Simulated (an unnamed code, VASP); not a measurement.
Re: VASP beside the unnamed code

```xyz
2
Lattice="2.7755 0.0000 0.0000 -1.3878 2.4037 0.0000 0.0000 0.0000 4.4818" Properties=species:S:1:pos:R:3 pbc="T T T"
Re    0.0000    1.6024    1.1205
Re    1.3878    0.8012    3.3614
```

Alike in both runs: functional PBE; k mesh 21 × 21 × 12; occupations fermi-dirac, width 0.05 eV; no spin polarisation.

The unnamed code relaxed the structure, and its values are those at the end. VASP's run is a single point on that final structure, the one shown.

```csv
,VASP,unnamed code
version,VASP 6.6.1,unnamed code
potentials or method,"VASP PAW PBE potentials, release 64 (Re)","PAW with the unnamed code's default frozen-core files, scalar-relativistic"
plane-wave cutoff (eV),520,420
valence electrons in the cell,14,30
```

|  | VASP | unnamed code | unnamed code less VASP |
| --- | --- | --- | --- |
| pressure (GPa) | -0.5 | 0.0 | +0.53 |

VASP's potentials hold 14 valence electrons a cell and the unnamed code's 30, so a difference there can come from the potentials and not from the codes.

Neither program's run includes spin-orbit coupling.

How long it took:

- unnamed code: 30 s of wall time on 1 thread of an Arm Neoverse V2, started by `dft run input.yaml --threads 1 --pin off --max-ram 3072MiB --backend cpu --events-out ev --progress --plain --runs-dir out`.

Each time is that of a single run on a shared host, so it is rough. The unnamed code's time covers its whole relaxation, of 5 steps. The unnamed code was a development build. These times show the scale of the cost.
